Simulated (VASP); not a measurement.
# GaN in VASP: relaxation of the atoms with PBE

Aim: the relaxation of the atoms of GaN with PBE.

Program: VASP 6.6.1. These are calculated values, not measurements. Logs are shortened: lines on timing, memory, paths and dates and some standing lists are left out, and cuts for length are marked.

## (1) The cell of the first run

The cell holds a slab with vacuum, 8 atoms: a = 3.218 Å, b = 5.243 Å, c = 19.716 Å, α = 90.00°, β = 90.00°, γ = 90.00°.

## (2) Relaxation of the atoms, PBE

INCAR

```
SYSTEM = GaN
ALGO     = Normal         ! electronic algorithm
DIPOL    = 0.5 0.5 0.500
EDIFF    = 1E-6           ! SCF threshold, eV
EDIFFG   = -0.01          ! ionic threshold
ENCUT    = 520            ! plane-wave cutoff, eV
GGA      = PE             ! functional
IBRION   = 2              ! ionic algorithm
IDIPOL   = 3            
ISIF     = 2              ! what is computed and relaxed
ISMEAR   = -1             ! smearing method
KPAR     = 2            
LASPH    = .TRUE.         ! aspherical terms in the spheres
LCHARG   = .FALSE.        ! write CHGCAR
LDIPOL   = .TRUE.       
LREAL    = .FALSE.        ! projectors in reciprocal space
LWAVE    = .FALSE.        ! write WAVECAR
NELM     = 80             ! most SCF steps
NSW      = 60             ! ionic steps
PREC     = Accurate       ! precision mode
SIGMA    = 0.02           ! smearing width, eV
```

KPOINTS

```
k-points
0
G
  8 5 1
  0 0 0
```

POSCAR

```
GaN
1.0
    3.2181862426      0.0000000000      0.0000000000
    0.0000000000      5.2428332618      0.0000000000
    0.0000000000      0.0000000000     19.7160000000
Ga N
4 4
Direct
    0.0000000000      0.0616477750      0.4057607680
    0.5000000000      0.5616477750      0.4528803843
    0.5000000000      0.0616477750      0.5471196157
    0.0000000000      0.5616477750      0.5942392320
    0.0000000000      0.4383522250      0.4057607680
    0.5000000000      0.9383522250      0.4528803843
    0.5000000000      0.4383522250      0.5471196157
    0.0000000000      0.9383522250      0.5942392320
```

Potentials or basis: VASP PAW PBE potentials, release 64 (Ga_d, N).

Started as:

```
> cat potpaw_PBE.64/Ga_d/POTCAR potpaw_PBE.64/N/POTCAR > POTCAR
> mpirun -np 2 vasp_std > vasp.out
```

OUTCAR:

```text
SYSTEM = GaN
   EDIFF = 1E-6
   EDIFFG = -0.01
   ENCUT = 520
   GGA = PE
   IBRION = 2
   ISIF = 2
   ISMEAR = -1
   LASPH = .TRUE.
   LREAL = .FALSE.
   NELM = 80
   NSW = 60
   PREC = Accurate

 ion  position               nearest neighbor table
   1  0.000  0.062  0.406-   6 1.97   6 1.97   5 1.97
   2  0.500  0.562  0.453-   7 1.97   5 1.97   5 1.97   6 1.97
   3  0.500  0.062  0.547-   6 1.97   8 1.97   8 1.97   7 1.97
   4  0.000  0.562  0.594-   7 1.97   7 1.97   8 1.97
   5  0.000  0.438  0.406-   2 1.97   2 1.97   1 1.97
   6  0.500  0.938  0.453-   3 1.97   1 1.97   1 1.97   2 1.97
   7  0.500  0.438  0.547-   2 1.97   4 1.97   4 1.97   3 1.97
   8  0.000  0.938  0.594-   3 1.97   3 1.97   4 1.97

  LATTYP: Found a simple orthorhombic cell.
 ALAT       =     3.2181862426
 B/A-ratio  =     1.6291267399
 C/A-ratio  =     6.1264322552

  Lattice vectors:

 A1 = (   3.2181862426,   0.0000000000,   0.0000000000)
 A2 = (   0.0000000000,   5.2428332618,   0.0000000000)
 A3 = (   0.0000000000,   0.0000000000,  19.7160000000)

Analysis of symmetry for initial positions (statically):
=====================================================================
 Subroutine PRICEL returns:
 Original cell was already a primitive cell.

 Routine SETGRP: Setting up the symmetry group for a
 simple orthorhombic supercell.

 Subroutine GETGRP returns: Found  4 space group operations
 (whereof  2 operations were pure point group operations)
 out of a pool of  8 trial point group operations.

The static configuration has the point symmetry C_1h.
 The point group associated with its full space group is C_2v.

Analysis of symmetry for dynamics (positions and initial velocities):
=====================================================================
 Subroutine PRICEL returns:
 Original cell was already a primitive cell.

 Routine SETGRP: Setting up the symmetry group for a
 simple orthorhombic supercell.

 Subroutine GETGRP returns: Found  4 space group operations
 (whereof  2 operations were pure point group operations)
 out of a pool of  8 trial point group operations.

The dynamic configuration has the point symmetry C_1h.
 The point group associated with its full space group is C_2v.

 Subroutine INISYM returns: Found  4 space group operations
 (whereof  2 operations are pure point group operations),
 and found     1 'primitive' translations

----------------------------------------------------------------------------------------

                                     Primitive cell

  volume of cell :     332.6565

  direct lattice vectors                    reciprocal lattice vectors
     3.218186243  0.000000000  0.000000000     0.310734036  0.000000000  0.000000000
     0.000000000  5.242833262  0.000000000     0.000000000  0.190736564  0.000000000
     0.000000000  0.000000000 19.716000000     0.000000000  0.000000000  0.050720227

  length of vectors
     3.218186243  5.242833262 19.716000000     0.310734036  0.190736564  0.050720227

  position of ions in fractional coordinates (direct lattice)
     0.000000000  0.061647775  0.405760768
     0.500000000  0.561647775  0.452880384
     0.500000000  0.061647775  0.547119616
     0.000000000  0.561647775  0.594239232
     0.000000000  0.438352225  0.405760768
     0.500000000  0.938352225  0.452880384
     0.500000000  0.438352225  0.547119616
     0.000000000  0.938352225  0.594239232

  ion indices of the primitive-cell ions
   primitive index   ion index
                 1           1
                 2           2
                 3           3
                 4           4
                 5           5
                 6           6
                 7           7
                 8           8

----------------------------------------------------------------------------------------

 KPOINTS: k-points

Automatic generation of k-mesh.
 Grid dimensions read from file:
 generate k-points for:    8    5    1

 Generating k-lattice:

  Cartesian coordinates                     Fractional coordinates (reciprocal lattice)
     0.038841755  0.000000000  0.000000000     0.125000000  0.000000000  0.000000000
     0.000000000  0.038147313  0.000000000     0.000000000  0.200000000  0.000000000
     0.000000000  0.000000000  0.050720227     0.000000000  0.000000000  1.000000000

  Length of vectors
     0.038841755  0.038147313  0.050720227

  Shift w.r.t. Gamma in fractional coordinates (k-lattice)
     0.000000000  0.000000000  0.000000000

 Subroutine IBZKPT returns following result:
 ===========================================

 Found     15 irreducible k-points:

 Following reciprocal coordinates:
            Coordinates               Weight
  0.000000  0.000000  0.000000      1.000000
  0.125000  0.000000  0.000000      2.000000
  0.250000  0.000000  0.000000      2.000000
  0.375000  0.000000  0.000000      2.000000
  0.500000  0.000000  0.000000      1.000000
  0.000000  0.200000  0.000000      2.000000
  0.125000  0.200000  0.000000      4.000000
  0.250000  0.200000  0.000000      4.000000
  0.375000  0.200000  0.000000      4.000000
  0.500000  0.200000  0.000000      2.000000
  0.000000  0.400000  0.000000      2.000000
  0.125000  0.400000  0.000000      4.000000
  0.250000  0.400000  0.000000      4.000000
  0.375000  0.400000  0.000000      4.000000
  0.500000  0.400000  0.000000      2.000000
   k-points           NKPTS =     15   k-points in BZ     NKDIM =     15   number of bands    NBANDS=     43
   number of dos      NEDOS =    301   number of ions     NIONS =      8
   total plane-waves  NPLWV = 144000
   dimension x,y,z NGX =    24 NGY =   40 NGZ =  150
   dimension x,y,z NGXF=    48 NGYF=   80 NGZF=  300
   ions per type =               4   4
   NGX,Y,Z   is equivalent  to a cutoff of  12.40, 12.68, 12.65 a.u.
   NGXF,Y,Z  is equivalent  to a cutoff of  24.80, 25.37, 25.30 a.u.
 SYSTEM =  GaN
   PREC   = accura    normal or accurate (medium, high low for compatibility)
   ISTART =      0    job   : 0-new  1-cont  2-samecut
   ICHARG =      2    charge: 1-file 2-atom 10-const
   ISPIN  =      1    spin polarized calculation?
   LNONCOLLINEAR =      F non collinear calculations
   LSORBIT =      F    spin-orbit coupling
   LASPH  =      T    aspherical Exc in radial PAW
   ENCUT  =  520.0 eV  38.22 Ry    6.18 a.u.   5.98  9.75 36.66*2*pi/ulx,y,z
   NELM   =     80;   NELMIN=  2; NELMDL= -5     # of ELM steps
   EDIFF  = 0.1E-05   stopping-criterion for ELM
   LREAL  =      F    real-space projection
   EDIFFG = -.1E-01   stopping-criterion for IOM
   NSW    =     60    number of steps for IOM
   IBRION =      2    ionic relax: 0-MD 1-quasi-New 2-CG
   NFREE  =      1    steps in history (QN), initial steepest desc. (CG)
   ISIF   =      2    stress and relaxation
   ISYM   =      2    0-nonsym 1-usesym 2-fastsym
   POTIM  = 0.5000    time-step for ionic-motion
   TEBEG  =    0.0;   TEEND  =   0.0 temperature during run
   PSTRESS=    0.0 pullay stress
   NELECT =      72.0000    total number of electrons
   NUPDOWN=      -1.0000    fix difference up-down
   EMIN   =  10.00;   EMAX   =-10.00  energy-range for DOS
   EFERMI =   0.00;   METHOD = LEGACY
   ISMEAR =    -1;   SIGMA  =   0.02  broadening in eV -4-tet -1-fermi 0-gaus
   EFERMI_NEDOS =   21; number of points for ismear=-14 and -15
   IALGO  =     38    algorithm
   IMIX   =      4    mixing-type and parameters
     AMIX     =   0.40;   BMIX     =  1.00
     AMIX_MAG =   1.60;   BMIX_MAG =  1.00
  volume/ion in A,a.u.               =      41.58       280.61
  Fermi-wavevector in a.u.,A,eV,Ry     =   0.982925  1.857459 13.145150  0.966141
  Thomas-Fermi vector in A             =   2.114044
   LORBIT       =      0    0 simple, 1 ext, 2 COOP (PROOUT), +10 PAW based schemes
   GGA     = PE    functional components
   LHFCALC =     F    Hartree Fock is set to
   AEXX    =    0.0000 exact exchange contribution
   IVDW    =     0    specifies the selected vdW correction
   LEPSILON=     F    determine dielectric tensor
   LRPA    =     F    only Hartree local field effects (RPA)
 conjugate gradient relaxation of ions
 non-spin polarized calculation
  energy-cutoff  :      520.00
  volume of cell :      332.66
 maximum number of plane-waves:      9032
 NGX is ok and might be reduce to    24
   NGX = 11   NGY = 19   NGZ = 73

--------------------------------------- Ionic step        1  -------------------------------------------

 number of electron      71.9999986 magnetization

 Free energy of the ion-electron system (eV)
  ---------------------------------------------------
  ext. energy  EPLUGINS =         0.00000000
  ---------------------------------------------------
  free energy    TOTEN  =       -44.49006282 eV

  energy without entropy =      -44.49006049  energy(sigma->0) =      -44.49006165

------------------------ aborting loop because EDIFF is reached ----------------------------------------

  FORCE on cell =-STRESS in cart. coord.  units (eV):
  Direction    XX          YY          ZZ          XY          YZ          ZX
  --------------------------------------------------------------------------------------
  -------------------------------------------------------------------------------------
  Total       -1.2375982     -6.5194742     -1.8985788      0.0000000      0.0000000      0.0000000
  in kB       -5.9606583    -31.3998175     -9.1441466      0.0000000      0.0000000      0.0000000
  external PRESSURE =     -15.5015408 kB  Pullay stress =       0.0000000 kB
[... 107 lines left out ...]
  FREE ENERGIE OF THE ION-ELECTRON SYSTEM (eV)
  ---------------------------------------------------
  free  energy   TOTEN  =       -45.4460277177 eV

  energy  without entropy=      -45.4460277177  energy(sigma->0) =      -45.44602772

[... ionic steps 4 to 24 ...]

--------------------------------------- Ionic step       25  -------------------------------------------

 number of electron      72.0000030 magnetization

------------------------ aborting loop because EDIFF is reached ----------------------------------------

  FORCE on cell =-STRESS in cart. coord.  units (eV):
  Direction    XX          YY          ZZ          XY          YZ          ZX
  --------------------------------------------------------------------------------------
  -------------------------------------------------------------------------------------
  Total        3.4470953      4.0536610     -0.0539666      0.0000000      0.0000000      0.0000000
  in kB       16.6022841     19.5236933     -0.2599199      0.0000000      0.0000000      0.0000000
  external PRESSURE =      11.9553525 kB  Pullay stress =       0.0000000 kB
[... 69 lines left out ...]
  energy  without entropy=      -45.6998579812  energy(sigma->0) =      -45.69985798

--------------------------------------- Ionic step       27  -------------------------------------------

 number of electron      72.0000031 magnetization

 dipolmoment           0.000000      0.000000     -0.000000 electrons x Angstroem

 Free energy of the ion-electron system (eV)
  ---------------------------------------------------
  ext. energy  EPLUGINS =         0.00000000
  ---------------------------------------------------
  free energy    TOTEN  =       -45.69990220 eV

  energy without entropy =      -45.69990220  energy(sigma->0) =      -45.69990220

 E-fermi :  -2.2536     XC(G=0):  -3.9414

 val. band max:       -2.7078134319   @ k =   0.0000   0.2000   0.0000
 cond. band min:      -0.9098526702   @ k =   0.0000   0.0000   0.0000
 fundamental gap:      1.7979607617
 Fermi energy:        -2.2536044175

 k-point     1 :       0.0000    0.0000    0.0000
  band No.  band energies     occupation
      1     -18.3793      2.00000
      2     -18.0141      2.00000
      3     -17.5549      2.00000
      4     -17.4827      2.00000
      5     -16.3340      2.00000
      6     -16.3204      2.00000
[... 679 lines left out ...]
     42       3.4189      0.00000
     43       4.4296      0.00000

------------------------ aborting loop because EDIFF is reached ----------------------------------------

 vacuum level on the upper side and lower side of the slab       (xc-potential included)        -0.022        -0.022

  FORCE on cell =-STRESS in cart. coord.  units (eV):
  Direction    XX          YY          ZZ          XY          YZ          ZX
  --------------------------------------------------------------------------------------
  -------------------------------------------------------------------------------------
  Total        3.4621706      4.0499438     -0.0736963      0.0000000      0.0000000      0.0000000
  in kB       16.6748917     19.5057904     -0.3549444      0.0000000      0.0000000      0.0000000
  external PRESSURE =      11.9419125 kB  Pullay stress =       0.0000000 kB

 VOLUME and BASIS-vectors are now :
 -----------------------------------------------------------------------------
  energy-cutoff  :      520.00
  volume of cell :      332.66
      direct lattice vectors                 reciprocal lattice vectors
     3.218186243  0.000000000  0.000000000     0.310734036  0.000000000  0.000000000
     0.000000000  5.242833262  0.000000000     0.000000000  0.190736564  0.000000000
     0.000000000  0.000000000 19.716000000     0.000000000  0.000000000  0.050720227
[... 14 lines left out ...]
  FREE ENERGIE OF THE ION-ELECTRON SYSTEM (eV)
  ---------------------------------------------------
  free  energy   TOTEN  =       -45.6999022023 eV

  energy  without entropy=      -45.6999022022  energy(sigma->0) =      -45.69990220

 reached required accuracy - stopping structural energy minimisation

 vacuum level on the upper side and lower side of the slab         2.994         2.994
```

It took 20 min on 2 MPI ranks of Intel Xeon Platinum 8488C (Sapphire Rapids), shared host; peak memory 0.48 GiB.

What came out:

```
Free energy                  : -45.6999 eV
Energy gained by relaxing    : 151.2 meV/atom
Ionic steps                  : 27
Largest force after relaxing : 0.007 eV/Å
Band gap on the k mesh       : 1.80 eV (least direct gap 1.92 eV)
```

Forces on the atoms (eV/Å):
```
Ga   0.000 -0.003  0.006
Ga   0.000  0.001  0.004
Ga   0.000  0.001 -0.004
Ga   0.000 -0.003 -0.006
N    0.000 -0.002  0.004
N    0.000  0.005  0.001
N    0.000  0.005 -0.001
N    0.000 -0.002 -0.004
```

Step by step:
```csv
step,energy change (eV),largest force (eV/Å),pressure (GPa)
1,0.0000,2.4165,-1.55
2,-0.8503,1.3053,-0.57
3,-0.9560,1.4390,0.23
4,-1.0987,0.5569,0.61
5,-1.0988,0.5642,0.63
6,-1.1530,0.3662,1.05
7,-1.1579,0.4193,1.22
8,-1.1850,0.2847,1.46
9,-1.1889,0.2786,1.59
10,-1.2003,0.1853,1.57
11,-1.2004,0.1938,1.57
12,-1.2037,0.2024,1.52
13,-1.2039,0.1522,1.53
14,-1.2073,0.1039,1.42
15,-1.2078,0.1066,1.36
16,-1.2091,0.0469,1.25
17,-1.2091,0.0447,1.25
18,-1.2094,0.0442,1.24
19,-1.2094,0.0454,1.23
20,-1.2097,0.0259,1.21
21,-1.2097,0.0248,1.20
22,-1.2098,0.0148,1.20
23,-1.2098,0.0146,1.20
24,-1.2098,0.0187,1.19
25,-1.2098,0.0193,1.20
26,-1.2098,0.0175,1.20
27,-1.2098,0.0071,1.19
```

Final structure:
```
Ga N
1.0
     3.21819    0.00000    0.00000
     0.00000    5.24283    0.00000
     0.00000    0.00000   19.71600
Ga N
4 4
Cartesian
  0.0000 0.4421 8.3295
  1.6091 2.9332 8.7058
  1.6091 0.3118 11.0102
  0.0000 3.0635 11.3865
  0.0000 2.2491 8.0163
  1.6091 4.8613 8.8842
  1.6091 2.2398 10.8318
  0.0000 4.8706 11.6997
```

Levels at points of the mesh, in eV from the valence-band top:
```
           k point  band 33  band 34  band 35  band 36  band 37  band 38  band 39  band 40
(0.00, 0.00, 0.00)    -0.53    -0.36    -0.23    -0.13     1.80     3.36     4.96     5.07
(0.50, 0.00, 0.00)    -2.36    -0.88    -0.60    -0.36     3.65     4.08     5.74     5.87
```
